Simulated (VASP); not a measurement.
A run of VASP 6.6.1 is set up as follows.

File INCAR:

```
  PREC = Accurate
  ENCUT = 600
  EDIFF = 1E-6
  ISMEAR = 0
  SIGMA = 0.1
  LREAL = F
  LASPH = T
  NELM = 120
  ALGO = Normal
  ISIF = 2
  LWAVE = F
  LCHARG = F
  GGA = PE
  NBANDS = 15
  GGA_COMPAT = F
```

File KPOINTS:

```
Automatic mesh
0
Gamma
  6 6 6
```

The input POSCAR:

```
ZrC
1.0
    0.0000000000      2.3805332553      2.3805332553
    2.3805332553      0.0000000000      2.3805332553
    2.3805332553      2.3805332553      0.0000000000
Zr C
1 1
Direct
    0.0000000000      0.0000000000      0.0000000000
    0.5000000000      0.5000000000      0.5000000000
```

Potentials or basis: VASP PAW PBE potentials, release 64 (Zr_sv, C).

Run with:

```sh
$ cat potpaw_PBE.64/Zr_sv/POTCAR potpaw_PBE.64/C/POTCAR > POTCAR
$ mpirun -np 1 vasp_std > vasp.out
```

(1) What does it give for the band gap on the k mesh?

(2) Estimate the pressure.

## Answers

(1) zero (bands 8 and 9 overlap by 1.20 eV).

(2) -6.7 GPa.

Caveat: the k points lie up to 0.38 Å⁻¹ apart, too coarse for converged energies and pressures of a metal.

Cost: the PBE single point behind this (2 atoms in its input) took 12 s of wall time on one MPI rank of Intel Xeon 8481C. The host was shared with other jobs, which can slow a run.
